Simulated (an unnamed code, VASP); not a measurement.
# TaO: VASP beside the unnamed code

The input INCAR:

```
ALGO     = Normal         # electronic algorithm
EDIFF    = 1E-6           # SCF threshold, eV
ENCUT    = 520            # plane-wave cutoff, eV
GGA      = PE             # functional
ISIF     = 2              # what is computed and relaxed
ISMEAR   = 0              # smearing method
ISPIN    = 2              # spin polarisation
LASPH    = True           # aspherical terms in the spheres
LCHARG   = False          # write CHGCAR
LMAXMIX  = 4              # l up to which the mixer works
LORBIT   = 11             # projections on sites
LREAL    = False          # projectors in reciprocal space
LWAVE    = False          # write WAVECAR
MAGMOM   = 1 0            # initial moments
NBANDS   = 20             # bands
NELM     = 150            # most SCF steps
PREC     = Accurate       # precision mode
SIGMA    = 0.1            # smearing width, eV
```

Contents of KPOINTS:

```
k-points
0
Gamma
  6 6 6
```

File POSCAR:

```
TaO
1.0
    2.2095262300     -2.3926234300      0.0000000000
    2.2095262300      2.3926234300      0.0000000000
    0.0000000000      0.0000000000      3.2493227100
Ta O
1 1
Direct
    0.5000000000      0.5000000000      0.1359341600
    0.0000000000      0.0000000000      0.3640658400
```

Input for the unnamed code:

```yaml
crystal:
  lattice:
    - [2.20952623, -2.39262343, 0.0]
    - [2.20952623, 2.39262343, 0.0]
    - [0.0, 0.0, 3.24932271]
  atoms:
    - { symbol: Ta, position: [0.5, 0.5, 0.13593416], spin: 1.0 }
    - { symbol: O, position: [0.0, 0.0, 0.36406584] }
basis:
  ecutwfc: 420
kpoints:
  mp_grid: { grid: [6, 6, 6] }
hamiltonian:
  xc: pbe
scf:
  occupations: { method: gaussian, width: 0.1 }
  lower_state_search: "off"
output:
  forces: true
  stress: true
  eigenvalues: true
  populations: true
magnetization:
  spin_polarized: true
```

Alike in both runs: task single point; functional PBE; k mesh 6 × 6 × 6; occupations gaussian, width 0.1 eV; collinear spin.

|  | VASP | unnamed code |
| --- | --- | --- |
| version | VASP 6.6.1 | unnamed code |
| potentials or method | VASP PAW PBE potentials, release 64 (Ta_pv, O), cutoff 520 eV | scalar-relativistic, plane waves, PAW |
| valence electrons in the cell | 17 | 19 |

|  | VASP | unnamed code | unnamed code less VASP |
| --- | --- | --- | --- |
| gap on the k mesh at the Fermi level (eV) | none | none | - |
| rms of the force components (eV/Å) | 1.420 | 1.429 | +0.0082 |
| net moment per atom (μB) | 0.12 | 0.12 | +0.002 |
| size of the moment on the site where the two differ most (μB) | 0.14 | 0.10 | -0.045 |

Site moments also hang on the region over which each program counts them. Atom by atom the forces differ by 0.008 eV/Å (rms over components). A gap of «none» marks a metal or a gap that the smearing closes. VASP's potentials hold 17 valence electrons a cell and the unnamed code's 19, so a difference there can come from the potentials and not from the codes.

Neither program's run includes spin-orbit coupling.

Cost of the runs:

|  | VASP | unnamed code |
| --- | --- | --- |
| wall time | not given | 19 s |
| run on | 1 core | 1 thread |
| processor | AMD EPYC 9R45 (Zen 5) | Intel Xeon at 2.5 GHz (Skylake/Cascade Lake) |
| launch command | `mpirun -np 1 vasp_std > vasp.out` | `dft run input.yaml --threads 1 --pin off --max-ram 2560MiB --backend cpu --events-out ev --progress --plain --runs-dir out` |

Each time is that of a single run on a shared host, so it is rough. A run may also have computed things that aren't shown. The unnamed code was a development build. These times show the scale of the cost.
